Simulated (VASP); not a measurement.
# MgS: single point with PBEsol

The system is MgS.

```
Mg S
1.0
     3.99625    0.00000    0.00000
     0.00000    5.65155    0.00000
     0.00000    0.00000    3.99625
Mg S
2 2
Direct
  0.00000 0.00000 0.00000
  0.50000 0.50000 0.50000
  0.50000 0.25000 0.00000
  0.00000 0.75000 0.50000
```

- Program: VASP 6.6.1
- Task: single point
- Functional: PBEsol
- Potentials or basis: VASP PAW PBE potentials, release 64 (Mg, S)
- Cutoff: 600 eV
- k mesh: 4 × 4 × 4
- Occupations: gaussian, width 0.1 eV
- Spin: no spin polarisation
- Dipole correction: no
- Further INCAR settings: ALGO = Normal; EDIFF = 1e-06; NBANDS = 16

```
Pressure               : 0.0 GPa
Band gap on the k mesh : 3.32 eV
```

Levels at points of the mesh, in eV from the valence-band top:
```tsv
k point	band 5	band 6	band 7	band 8	band 9	band 10	band 11	band 12
(0.00, 0.00, 0.00)	-1.06	0.00	0.00	0.00	3.32	3.70	5.55	7.88
(0.50, 0.00, 0.00)	-1.43	-1.43	-0.35	-0.35	6.27	6.27	6.71	6.71
(0.00, 0.50, 0.00)	-0.58	-0.58	-0.58	-0.58	5.03	5.03	6.44	6.44
(0.50, 0.50, 0.00)	-0.33	-0.33	-0.33	-0.33	5.01	5.01	7.55	7.55
(0.50, 0.00, 0.50)	-1.06	-1.06	-1.06	-1.06	3.70	3.70	5.55	5.55
(0.50, 0.50, 0.50)	-1.89	-1.89	-1.37	-1.37	5.39	5.39	7.91	7.91
```

It took 22 s on 1 thread of Intel Xeon 8481C, on a shared host, peak memory 0.22 GiB.

Caveat: the PAW data sets were made with another functional, which shifts forces and pressure a little. A k mesh can miss the band edges.
